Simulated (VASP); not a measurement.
# K (P6_3/mmc) in VASP: single point with r2SCAN

Aim: the single point of K with r2SCAN.

All numbers are computed with VASP 6.6.1; they aren't measurements. Logs are shortened: lines on timing, memory, paths and dates and some standing lists are left out, and cuts for length are marked.

## 1. The cell of the first run

Symmetry: P6_3/mmc, No. 194, hexagonal system. Conventional cell: a = 4.762 Å, b = 4.762 Å, c = 7.830 Å, α = 90.00°, β = 90.00°, γ = 120.00°.

This isn't the form of K at room conditions, which is bcc.

## 2. Single point, r2SCAN

POSCAR

```
K
1.0
    4.7623960204      0.0000000000      0.0000000000
   -2.3811980102      4.1243559365      0.0000000000
    0.0000000000      0.0000000000      7.8299713200
K
2
Direct
    0.3333333333      0.6666666667      0.2500000000
    0.6666666667      0.3333333333      0.7500000000
```

INCAR.step1

```
PREC = Accurate
ENCUT = 520
ISMEAR = 0
SIGMA = 0.1
LREAL = F
LASPH = T
NELM = 60
NBANDS = 16
GGA = PE
ALGO = Normal
EDIFF = 1E-4
LWAVE = T
LCHARG = F
```

INCAR.step2

```
PREC = Accurate
ENCUT = 520
EDIFF = 1E-6
ISMEAR = 0
SIGMA = 0.1
LREAL = F
LASPH = T
NELM = 60
ALGO = Normal
ISIF = 2
LWAVE = F
LCHARG = F
METAGGA = R2SCAN
LMIXTAU = T
NBANDS = 16
ISTART = 1
```

KPOINTS

```
Automatic mesh
0
Gamma
  15 15 8
```

Potentials or basis: VASP PAW PBE potentials, release 64 (K_sv).

On the command line:

```sh
cat potpaw_PBE.64/K_sv/POTCAR > POTCAR
cp INCAR.step1 INCAR
mpirun -np 1 vasp_std > vasp.out
cp INCAR.step2 INCAR
mpirun -np 1 vasp_std > vasp.out
```

OUTCAR:

```text
PREC = Accurate
   ENCUT = 520
   EDIFF = 1E-6
   ISMEAR = 0
   LREAL = F
   LASPH = T
   NELM = 60
   ISIF = 2
   METAGGA = R2SCAN
   ISTART = 1

 ion  position               nearest neighbor table
   1  0.333  0.667  0.250-
   2  0.667  0.333  0.750-

  LATTYP: Found a hexagonal cell.
 ALAT       =     4.7623960204
 C/A-ratio  =     1.6441243623

  Lattice vectors:

 A1 = (   4.7623960204,   0.0000000000,   0.0000000000)
 A2 = (  -2.3811980102,   4.1243559365,   0.0000000000)
 A3 = (   0.0000000000,   0.0000000000,   7.8299713200)

Analysis of symmetry for initial positions (statically):
=====================================================================
 Subroutine PRICEL returns:
 Original cell was already a primitive cell.

 Routine SETGRP: Setting up the symmetry group for a
 hexagonal supercell.

 Subroutine GETGRP returns: Found 24 space group operations
 (whereof 12 operations were pure point group operations)
 out of a pool of 24 trial point group operations.

The static configuration has the point symmetry D_3d.
 The point group associated with its full space group is D_6h.

Analysis of symmetry for dynamics (positions and initial velocities):
=====================================================================
 Subroutine PRICEL returns:
 Original cell was already a primitive cell.

 Routine SETGRP: Setting up the symmetry group for a
 hexagonal supercell.

 Subroutine GETGRP returns: Found 24 space group operations
 (whereof 12 operations were pure point group operations)
 out of a pool of 24 trial point group operations.

The dynamic configuration has the point symmetry D_3d.
 The point group associated with its full space group is D_6h.

 Subroutine INISYM returns: Found 24 space group operations
 (whereof 12 operations are pure point group operations),
 and found     1 'primitive' translations

----------------------------------------------------------------------------------------

                                     Primitive cell

  volume of cell :     153.7949

  direct lattice vectors                    reciprocal lattice vectors
     4.762396020  0.000000000  0.000000000     0.209978338  0.121231050  0.000000000
    -2.381198010  4.124355936  0.000000000     0.000000000  0.242462100  0.000000000
     0.000000000  0.000000000  7.829971320     0.000000000  0.000000000  0.127714389

  length of vectors
     4.762396020  4.762396020  7.829971320     0.242462100  0.242462100  0.127714389

  position of ions in fractional coordinates (direct lattice)
     0.333333333  0.666666667  0.250000000
     0.666666667  0.333333333  0.750000000

  ion indices of the primitive-cell ions
   primitive index   ion index
                 1           1
                 2           2

----------------------------------------------------------------------------------------

 KPOINTS: Automatic mesh

Automatic generation of k-mesh.
 Grid dimensions read from file:
 generate k-points for:   15   15    8

 Generating k-lattice:

  Cartesian coordinates                     Fractional coordinates (reciprocal lattice)
     0.013998556  0.008082070  0.000000000     0.066666667  0.000000000  0.000000000
     0.000000000  0.016164140  0.000000000     0.000000000  0.066666667  0.000000000
     0.000000000  0.000000000  0.015964299     0.000000000  0.000000000  0.125000000

  Length of vectors
     0.016164140  0.016164140  0.015964299

  Shift w.r.t. Gamma in fractional coordinates (k-lattice)
     0.000000000  0.000000000  0.000000000

 Subroutine IBZKPT returns following result:
 ===========================================

 Found    135 irreducible k-points:

 Following reciprocal coordinates:
            Coordinates               Weight
  0.000000  0.000000  0.000000      1.000000
  0.066667 -0.000000  0.000000      6.000000
  0.133333 -0.000000  0.000000      6.000000
  0.200000 -0.000000  0.000000      6.000000
  0.266667 -0.000000  0.000000      6.000000
  0.333333 -0.000000  0.000000      6.000000
[... 16 lines left out ...]
  0.333333  0.200000  0.000000     12.000000
  0.400000  0.200000  0.000000      6.000000
 [... further k-points ...]
   k-points           NKPTS =    135   k-points in BZ     NKDIM =    135   number of bands    NBANDS=     16
   number of dos      NEDOS =    301   number of ions     NIONS =      2
   total plane-waves  NPLWV =  77760
   dimension x,y,z NGX =    36 NGY =   36 NGZ =   60
   dimension x,y,z NGXF=    72 NGYF=   72 NGZF=  120
   ions per type =               2
   NGX,Y,Z   is equivalent  to a cutoff of  12.57, 12.57, 12.74 a.u.
   NGXF,Y,Z  is equivalent  to a cutoff of  25.13, 25.13, 25.48 a.u.
 SYSTEM =  unknown system
   PREC   = accura    normal or accurate (medium, high low for compatibility)
   ISTART =      1    job   : 0-new  1-cont  2-samecut
   ICHARG =      0    charge: 1-file 2-atom 10-const
   ISPIN  =      1    spin polarized calculation?
   LNONCOLLINEAR =      F non collinear calculations
   LSORBIT =      F    spin-orbit coupling
   LASPH  =      T    aspherical Exc in radial PAW
   ENCUT  =  520.0 eV  38.22 Ry    6.18 a.u.   8.85  8.85 14.56*2*pi/ulx,y,z
   NELM   =     60;   NELMIN=  2; NELMDL=  0     # of ELM steps
   EDIFF  = 0.1E-05   stopping-criterion for ELM
   LREAL  =      F    real-space projection
   EDIFFG = 0.1E-04   stopping-criterion for IOM
   NSW    =      0    number of steps for IOM
   IBRION =     -1    ionic relax: 0-MD 1-quasi-New 2-CG
   NFREE  =      0    steps in history (QN), initial steepest desc. (CG)
   ISIF   =      2    stress and relaxation
   ISYM   =      2    0-nonsym 1-usesym 2-fastsym
   POTIM  = 0.5000    time-step for ionic-motion
   TEBEG  =    0.0;   TEEND  =   0.0 temperature during run
   PSTRESS=    0.0 pullay stress
   NELECT =      18.0000    total number of electrons
   NUPDOWN=      -1.0000    fix difference up-down
   EMIN   =  10.00;   EMAX   =-10.00  energy-range for DOS
   EFERMI =   0.00;   METHOD = LEGACY
   ISMEAR =     0;   SIGMA  =   0.10  broadening in eV -4-tet -1-fermi 0-gaus
   EFERMI_NEDOS =   21; number of points for ismear=-14 and -15
   IALGO  =     38    algorithm
   IMIX   =      4    mixing-type and parameters
     AMIX     =   0.40;   BMIX     =  1.00
     AMIX_MAG =   1.60;   BMIX_MAG =  1.00
  volume/ion in A,a.u.               =      76.90       518.93
  Fermi-wavevector in a.u.,A,eV,Ry     =   0.800790  1.513273  8.724925  0.641264
  Thomas-Fermi vector in A             =   1.908153
   LORBIT       =      0    0 simple, 1 ext, 2 COOP (PROOUT), +10 PAW based schemes
   METAGGA = R2SCAN    functional components
   LHFCALC =     F    Hartree Fock is set to
   AEXX    =    0.0000 exact exchange contribution
   IVDW    =     0    specifies the selected vdW correction
   LEPSILON=     F    determine dielectric tensor
   LRPA    =     F    only Hartree local field effects (RPA)
 non-spin polarized calculation
 Gauss-broadening in eV      SIGMA  =   0.10
  energy-cutoff  :      520.00
  volume of cell :      153.79
 maximum number of plane-waves:      4175
 NGX is ok and might be reduce to    36

 number of electron      18.0000001 magnetization

 Free energy of the ion-electron system (eV)
  ---------------------------------------------------
  ext. energy  EPLUGINS =         0.00000000
  ---------------------------------------------------
  free energy    TOTEN  =       -12.02521638 eV

  energy without entropy =      -12.01681532  energy(sigma->0) =      -12.02101585

 E-fermi :  -0.1507     XC(G=0):  -5.7988

 val. band max:       -0.1508799326   @ k =   0.2000   0.2000   0.3750
 cond. band min:      -0.1450885810   @ k =   0.4000  -0.0000   0.5000
 fundamental gap:      0.0057913517
 Fermi energy:        -0.1507075098

 k-point     1 :       0.0000    0.0000    0.0000
  band No.  band energies     occupation
      1     -33.8401      2.00000
      2     -33.8370      2.00000
      3     -16.5720      2.00000
      4     -16.5225      2.00000
      5     -16.5224      2.00000
      6     -16.5147      2.00000
[... 8 lines left out ...]
     15       4.7348      0.00000
     16       4.7350      0.00000

 k-point     2 :       0.0667   -0.0000    0.0000
  band No.  band energies     occupation
      1     -33.8400      2.00000
      2     -33.8370      2.00000
      3     -16.5711      2.00000
      4     -16.5244      2.00000
      5     -16.5231      2.00000
      6     -16.5168      2.00000
[... 8 lines left out ...]
     15       4.5936      0.00000
     16       4.7850      0.00000

 k-point     3 :       0.1333   -0.0000    0.0000
  band No.  band energies     occupation
      1     -33.8396      2.00000
      2     -33.8368      2.00000
      3     -16.5687      2.00000
      4     -16.5300      2.00000
      5     -16.5248      2.00000
      6     -16.5224      2.00000
[... 8 lines left out ...]
     15       4.6798      0.00000
     16       4.7176      0.00000

 k-point     4 :       0.2000   -0.0000    0.0000
  band No.  band energies     occupation
      1     -33.8391      2.00000
      2     -33.8365      2.00000
      3     -16.5649      2.00000
      4     -16.5382      2.00000
      5     -16.5307      2.00000
      6     -16.5273      2.00000
[... 8 lines left out ...]
     15       4.5017      0.00000
     16       4.7669      0.00000
[... 324 lines left out ...]
 k-point    22 :       0.2667    0.2000    0.0000
  band No.  band energies     occupation
      1     -33.8371      2.00000
      2     -33.8359      2.00000
      3     -16.5582      2.00000
      4     -16.5541      2.00000
      5     -16.5486      2.00000
      6     -16.5388      2.00000
[... 8 lines left out ...]
     15       3.4607      0.00000
     16       4.4802      0.00000

 k-point    23 :       0.3333    0.2000    0.0000
  band No.  band energies     occupation
      1     -33.8367      2.00000
      2     -33.8359      2.00000
      3     -16.5621      2.00000
      4     -16.5549      2.00000
      5     -16.5442      2.00000
      6     -16.5428      2.00000
[... 8 lines left out ...]
     15       3.3781      0.00000
     16       4.2524      0.00000

 k-point    24 :       0.4000    0.2000    0.0000
  band No.  band energies     occupation
      1     -33.8365      2.00000
      2     -33.8359      2.00000
      3     -16.5635      2.00000
      4     -16.5548      2.00000
      5     -16.5445      2.00000
      6     -16.5420      2.00000
[... 8 lines left out ...]
     15       3.3510      0.00000
     16       4.1335      0.00000

 [... further k-points ...]

------------------------ aborting loop because EDIFF is reached ----------------------------------------

  FORCE on cell =-STRESS in cart. coord.  units (eV):
  Direction    XX          YY          ZZ          XY          YZ          ZX
  --------------------------------------------------------------------------------------
  -------------------------------------------------------------------------------------
  Total       -0.0023958     -0.0023958     -0.0430663      0.0000000      0.0000000      0.0000000
  in kB       -0.0249585     -0.0249585     -0.4486486      0.0000000      0.0000000      0.0000000
  external PRESSURE =      -0.1661886 kB  Pullay stress =       0.0000000 kB

 VOLUME and BASIS-vectors are now :
 -----------------------------------------------------------------------------
  energy-cutoff  :      520.00
  volume of cell :      153.79
      direct lattice vectors                 reciprocal lattice vectors
     4.762396020  0.000000000  0.000000000     0.209978338  0.121231050  0.000000000
    -2.381198010  4.124355936  0.000000000     0.000000000  0.242462100  0.000000000
     0.000000000  0.000000000  7.829971320     0.000000000  0.000000000  0.127714389

 POSITION                                       TOTAL-FORCE (eV/Angst)
 -----------------------------------------------------------------------------------
     -0.00000      2.74957      1.95749         0.000000     -0.000000      0.000000
      2.38120      1.37479      5.87248        -0.000000      0.000000     -0.000000
 -----------------------------------------------------------------------------------
    total drift:                               -0.000000      0.000000     -0.000000

  FREE ENERGIE OF THE ION-ELECTRON SYSTEM (eV)
  ---------------------------------------------------
  free  energy   TOTEN  =       -12.0252163770 eV

  energy  without entropy=      -12.0168153226  energy(sigma->0) =      -12.02101585
```

It took 13 min on 1 thread of Intel Xeon Platinum 8488C (Sapphire Rapids), shared host; peak memory 0.46 GiB.

Results:

```yaml
Free_energy: -12.0252 eV
Pressure: 0.0 GPa
Band_gap_on_the_k_mesh: zero (bands 9 and 10 overlap by 2.75 eV)
```

Levels at points of the mesh, in eV from the Fermi level:
```tsv
k point	band 7	band 8	band 9	band 10	band 11	band 12
(0.00, 0.00, 0.00)	-16.36	-16.36	-2.25	0.42	0.44	4.46
(0.00, 0.00, 0.50)	-16.37	-16.37	-1.52	-1.52	2.93	2.93
```

Caveat: the PAW data sets were made with another functional, which shifts forces and pressure a little.
